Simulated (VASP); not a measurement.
# BiTe (Fm-3m) in VASP: single point with PBE

Aim: the single point of BiTe with PBE.

Everything below comes from runs of VASP 6.6.1. Logs are shortened: lines on timing, memory, paths and dates and some standing lists are left out, and cuts for length are marked.

## Step 1: The cell of the first run

Symmetry: Fm-3m, No. 225, cubic system. The conventional cell has a = 6.470 Å, b = 6.470 Å, c = 6.470 Å, α = 90.00°, β = 90.00°, γ = 90.00°. Bi (site symmetry m-3m) has 6 Te at 3.23 Å within 4.3 Å. Te (site symmetry m-3m) has 6 Bi at 3.23 Å within 4.3 Å.

## Step 2: Single point, PBE

INCAR reads:

```
PREC     = Accurate       # precision mode
ENCUT    = 500            # plane-wave cutoff, eV
EDIFF    = 1E-6           # SCF threshold, eV
ISMEAR   = 0              # smearing method
SIGMA    = 0.05           # smearing width, eV
LREAL    = F              # projectors in reciprocal space
LASPH    = T              # aspherical terms in the spheres
NELM     = 120            # most SCF steps
ALGO     = Normal         # electronic algorithm
ISIF     = 2              # what is computed and relaxed
LWAVE    = F              # write WAVECAR
LCHARG   = F              # write CHGCAR
GGA      = PE             # functional
NBANDS   = 18             # bands
GGA_COMPAT= F
```

KPOINTS reads:

```
Automatic mesh
0
Gamma
  8 8 8
```

POSCAR reads:

```
BiTe
1.0
    0.0000000000      3.2350000000      3.2350000000
    3.2350000000      0.0000000000      3.2350000000
    3.2350000000      3.2350000000      0.0000000000
Bi Te
1 1
Direct
    0.0000000000      0.0000000000      0.0000000000
    0.5000000000      0.5000000000      0.5000000000
```

Potentials or basis: VASP PAW PBE potentials, release 64 (Bi_d, Te).

Command:

```console
> cat potpaw_PBE.64/Bi_d/POTCAR potpaw_PBE.64/Te/POTCAR > POTCAR
> mpirun -np 1 vasp_std > vasp.out
```

OUTCAR:

```text
PREC = Accurate
   ENCUT = 500
   EDIFF = 1E-6
   ISMEAR = 0
   LREAL = F
   LASPH = T
   NELM = 120
   ISIF = 2
   GGA = PE

 ion  position               nearest neighbor table
   1  0.000  0.000  0.000-   2 3.23   2 3.23   2 3.23   2 3.23   2 3.23   2 3.23
   2  0.500  0.500  0.500-   1 3.23   1 3.23   1 3.23   1 3.23   1 3.23   1 3.23

  LATTYP: Found a face centered cubic cell.
 ALAT       =     6.4700000000

  Lattice vectors:

 A1 = (   0.0000000000,   3.2350000000,   3.2350000000)
 A2 = (   3.2350000000,   0.0000000000,   3.2350000000)
 A3 = (   3.2350000000,   3.2350000000,   0.0000000000)

Analysis of symmetry for initial positions (statically):
=====================================================================
 Subroutine PRICEL returns:
 Original cell was already a primitive cell.

 Routine SETGRP: Setting up the symmetry group for a
 face centered cubic supercell.

 Subroutine GETGRP returns: Found 48 space group operations
 (whereof 48 operations were pure point group operations)
 out of a pool of 48 trial point group operations.

The static configuration has the point symmetry O_h .

Analysis of symmetry for dynamics (positions and initial velocities):
=====================================================================
 Subroutine PRICEL returns:
 Original cell was already a primitive cell.

 Routine SETGRP: Setting up the symmetry group for a
 face centered cubic supercell.

 Subroutine GETGRP returns: Found 48 space group operations
 (whereof 48 operations were pure point group operations)
 out of a pool of 48 trial point group operations.

The dynamic configuration has the point symmetry O_h .

 Subroutine INISYM returns: Found 48 space group operations
 (whereof 48 operations are pure point group operations),
 and found     1 'primitive' translations

----------------------------------------------------------------------------------------

                                     Primitive cell

  volume of cell :      67.7100

  direct lattice vectors                    reciprocal lattice vectors
     0.000000000  3.235000000  3.235000000    -0.154559505  0.154559505  0.154559505
     3.235000000  0.000000000  3.235000000     0.154559505 -0.154559505  0.154559505
     3.235000000  3.235000000  0.000000000     0.154559505  0.154559505 -0.154559505

  length of vectors
     4.574980874  4.574980874  4.574980874     0.267704916  0.267704916  0.267704916

  position of ions in fractional coordinates (direct lattice)
     0.000000000  0.000000000  0.000000000
     0.500000000  0.500000000  0.500000000

  ion indices of the primitive-cell ions
   primitive index   ion index
                 1           1
                 2           2

----------------------------------------------------------------------------------------

 KPOINTS: Automatic mesh

Automatic generation of k-mesh.
 Grid dimensions read from file:
 generate k-points for:    8    8    8

 Generating k-lattice:

  Cartesian coordinates                     Fractional coordinates (reciprocal lattice)
    -0.019319938  0.019319938  0.019319938     0.125000000  0.000000000  0.000000000
     0.019319938 -0.019319938  0.019319938     0.000000000  0.125000000  0.000000000
     0.019319938  0.019319938 -0.019319938     0.000000000  0.000000000  0.125000000

  Length of vectors
     0.033463115  0.033463115  0.033463115

  Shift w.r.t. Gamma in fractional coordinates (k-lattice)
     0.000000000  0.000000000  0.000000000

 Subroutine IBZKPT returns following result:
 ===========================================

 Found     29 irreducible k-points:

 Following reciprocal coordinates:
            Coordinates               Weight
  0.000000  0.000000  0.000000      1.000000
  0.125000  0.000000  0.000000      8.000000
  0.250000  0.000000  0.000000      8.000000
  0.375000  0.000000  0.000000      8.000000
  0.500000  0.000000  0.000000      4.000000
  0.125000  0.125000  0.000000      6.000000
[... 16 lines left out ...]
  0.500000  0.250000  0.125000     48.000000
 -0.375000  0.250000  0.125000     24.000000
 [... further k-points ...]
   k-points           NKPTS =     29   k-points in BZ     NKDIM =     29   number of bands    NBANDS=     18
   number of dos      NEDOS =    301   number of ions     NIONS =      2
   total plane-waves  NPLWV =  46656
   dimension x,y,z NGX =    36 NGY =   36 NGZ =   36
   dimension x,y,z NGXF=    72 NGYF=   72 NGZF=   72
   ions per type =               1   1
   NGX,Y,Z   is equivalent  to a cutoff of  13.08, 13.08, 13.08 a.u.
   NGXF,Y,Z  is equivalent  to a cutoff of  26.16, 26.16, 26.16 a.u.
 SYSTEM =  unknown system
   PREC   = accura    normal or accurate (medium, high low for compatibility)
   ISTART =      0    job   : 0-new  1-cont  2-samecut
   ICHARG =      2    charge: 1-file 2-atom 10-const
   ISPIN  =      1    spin polarized calculation?
   LNONCOLLINEAR =      F non collinear calculations
   LSORBIT =      F    spin-orbit coupling
   LASPH  =      T    aspherical Exc in radial PAW
   ENCUT  =  500.0 eV  36.75 Ry    6.06 a.u.   8.34  8.34  8.34*2*pi/ulx,y,z
   NELM   =    120;   NELMIN=  2; NELMDL= -5     # of ELM steps
   EDIFF  = 0.1E-05   stopping-criterion for ELM
   LREAL  =      F    real-space projection
   EDIFFG = 0.1E-04   stopping-criterion for IOM
   NSW    =      0    number of steps for IOM
   IBRION =     -1    ionic relax: 0-MD 1-quasi-New 2-CG
   NFREE  =      0    steps in history (QN), initial steepest desc. (CG)
   ISIF   =      2    stress and relaxation
   ISYM   =      2    0-nonsym 1-usesym 2-fastsym
   POTIM  = 0.5000    time-step for ionic-motion
   TEBEG  =    0.0;   TEEND  =   0.0 temperature during run
   PSTRESS=    0.0 pullay stress
   NELECT =      21.0000    total number of electrons
   NUPDOWN=      -1.0000    fix difference up-down
   EMIN   =  10.00;   EMAX   =-10.00  energy-range for DOS
   EFERMI =   0.00;   METHOD = LEGACY
   ISMEAR =     0;   SIGMA  =   0.05  broadening in eV -4-tet -1-fermi 0-gaus
   EFERMI_NEDOS =   21; number of points for ismear=-14 and -15
   IALGO  =     38    algorithm
   IMIX   =      4    mixing-type and parameters
     AMIX     =   0.40;   BMIX     =  1.00
     AMIX_MAG =   1.60;   BMIX_MAG =  1.00
  volume/ion in A,a.u.               =      33.86       228.46
  Fermi-wavevector in a.u.,A,eV,Ry     =   1.108146  2.094092 16.707785  1.227988
  Thomas-Fermi vector in A             =   2.244669
   LORBIT       =      0    0 simple, 1 ext, 2 COOP (PROOUT), +10 PAW based schemes
   GGA     = PE    functional components
   LHFCALC =     F    Hartree Fock is set to
   AEXX    =    0.0000 exact exchange contribution
   IVDW    =     0    specifies the selected vdW correction
   LEPSILON=     F    determine dielectric tensor
   LRPA    =     F    only Hartree local field effects (RPA)
 non-spin polarized calculation
 Gauss-broadening in eV      SIGMA  =   0.05
  energy-cutoff  :      500.00
  volume of cell :       67.71
 maximum number of plane-waves:      1759
 NGX is ok and might be reduce to    36

 number of electron      21.0000001 magnetization

 Free energy of the ion-electron system (eV)
  ---------------------------------------------------
  ext. energy  EPLUGINS =         0.00000000
  ---------------------------------------------------
  free energy    TOTEN  =        -7.18017180 eV

  energy without entropy =       -7.17689453  energy(sigma->0) =       -7.17853317

 E-fermi :   6.6379     XC(G=0):  -9.4320

 val. band max:        6.6280715950   @ k =   0.5000   0.2500   0.1250
 cond. band min:       6.6453486304   @ k =  -0.2500   0.2500   0.0000
 fundamental gap:      0.0172770354
 Fermi energy:         6.6379115918

 k-point     1 :       0.0000    0.0000    0.0000
  band No.  band energies     occupation
      1     -16.4832      2.00000
      2     -16.4832      2.00000
      3     -16.4806      2.00000
      4     -16.4806      2.00000
      5     -16.4806      2.00000
      6      -6.8721      2.00000
[... 10 lines left out ...]
     17      12.7714      0.00000
     18      13.2143      0.00000

 k-point     2 :       0.1250    0.0000    0.0000
  band No.  band energies     occupation
      1     -16.4837      2.00000
      2     -16.4837      2.00000
      3     -16.4803      2.00000
      4     -16.4797      2.00000
      5     -16.4797      2.00000
      6      -6.7327      2.00000
[... 10 lines left out ...]
     17      13.6724      0.00000
     18      14.0723      0.00000

 k-point     3 :       0.2500    0.0000    0.0000
  band No.  band energies     occupation
      1     -16.4854      2.00000
      2     -16.4854      2.00000
      3     -16.4796      2.00000
      4     -16.4772      2.00000
      5     -16.4772      2.00000
      6      -6.3206      2.00000
[... 10 lines left out ...]
     17      15.4396      0.00000
     18      15.8171      0.00000

 k-point     4 :       0.3750    0.0000    0.0000
  band No.  band energies     occupation
      1     -16.4872      2.00000
      2     -16.4872      2.00000
      3     -16.4790      2.00000
      4     -16.4746      2.00000
      5     -16.4746      2.00000
      6      -5.6583      2.00000
[... 375 lines left out ...]
      4     -16.4756      2.00000
      5     -16.4749      2.00000
      6      -5.9876      2.00000
[... 10 lines left out ...]
     17      14.4607      0.00000
     18      15.7146      0.00000

 k-point    23 :       0.5000    0.2500    0.1250
  band No.  band energies     occupation
      1     -16.4899      2.00000
      2     -16.4844      2.00000
      3     -16.4790      2.00000
      4     -16.4747      2.00000
      5     -16.4734      2.00000
      6      -5.3838      2.00000
[... 10 lines left out ...]
     17      15.3479      0.00000
     18      16.2216      0.00000

 k-point    24 :      -0.3750    0.2500    0.1250
  band No.  band energies     occupation
      1     -16.4902      2.00000
      2     -16.4852      2.00000
      3     -16.4774      2.00000
      4     -16.4755      2.00000
      5     -16.4725      2.00000
      6      -4.7629      2.00000
[... 10 lines left out ...]
     17      15.6216      0.00000
     18      17.5886      0.00000

 [... further k-points ...]

------------------------ aborting loop because EDIFF is reached ----------------------------------------

  FORCE on cell =-STRESS in cart. coord.  units (eV):
  Direction    XX          YY          ZZ          XY          YZ          ZX
  --------------------------------------------------------------------------------------
  -------------------------------------------------------------------------------------
  Total        0.2374102      0.2374102      0.2374102      0.0000000     -0.0000000      0.0000000
  in kB        5.6176808      5.6176808      5.6176808      0.0000000     -0.0000000      0.0000000
  external PRESSURE =       5.6176808 kB  Pullay stress =       0.0000000 kB

 VOLUME and BASIS-vectors are now :
 -----------------------------------------------------------------------------
  energy-cutoff  :      500.00
  volume of cell :       67.71
      direct lattice vectors                 reciprocal lattice vectors
     0.000000000  3.235000000  3.235000000    -0.154559505  0.154559505  0.154559505
     3.235000000  0.000000000  3.235000000     0.154559505 -0.154559505  0.154559505
     3.235000000  3.235000000  0.000000000     0.154559505  0.154559505 -0.154559505

 POSITION                                       TOTAL-FORCE (eV/Angst)
 -----------------------------------------------------------------------------------
      0.00000      0.00000      0.00000        -0.000000      0.000000     -0.000000
      3.23500      3.23500      3.23500         0.000000     -0.000000      0.000000
 -----------------------------------------------------------------------------------
    total drift:                               -0.000000      0.000000      0.000000

  FREE ENERGIE OF THE ION-ELECTRON SYSTEM (eV)
  ---------------------------------------------------
  free  energy   TOTEN  =        -7.1801717976 eV

  energy  without entropy=       -7.1768945335  energy(sigma->0) =       -7.17853317
```

Run time: 23 s. Hardware: 1 thread of Intel Xeon 8481C, shared host; peak memory 0.22 GiB.

Results:

```
Free energy            : -7.1802 eV
Pressure               : 0.6 GPa
Band gap on the k mesh : zero (an odd number of electrons rules out a gap without spin polarisation)
```

Levels at points of the mesh, in eV from the Fermi level:
```tsv
k point	band 8	band 9	band 10	band 11	band 12	band 13
(0.00, 0.00, 0.00)	-2.53	-2.53	-2.53	2.17	2.17	2.17
(0.50, 0.00, 0.00)	-1.91	-1.91	-1.59	-0.80	-0.60	-0.60
(0.50, 0.50, 0.00)	-5.64	-4.00	-4.00	2.26	3.61	3.61
```

Caveat: spin-orbit coupling is left out, which moves the levels of the heavy elements; an odd number of electrons without spin polarisation forces a metal; a magnetic or distorted state may lie lower.
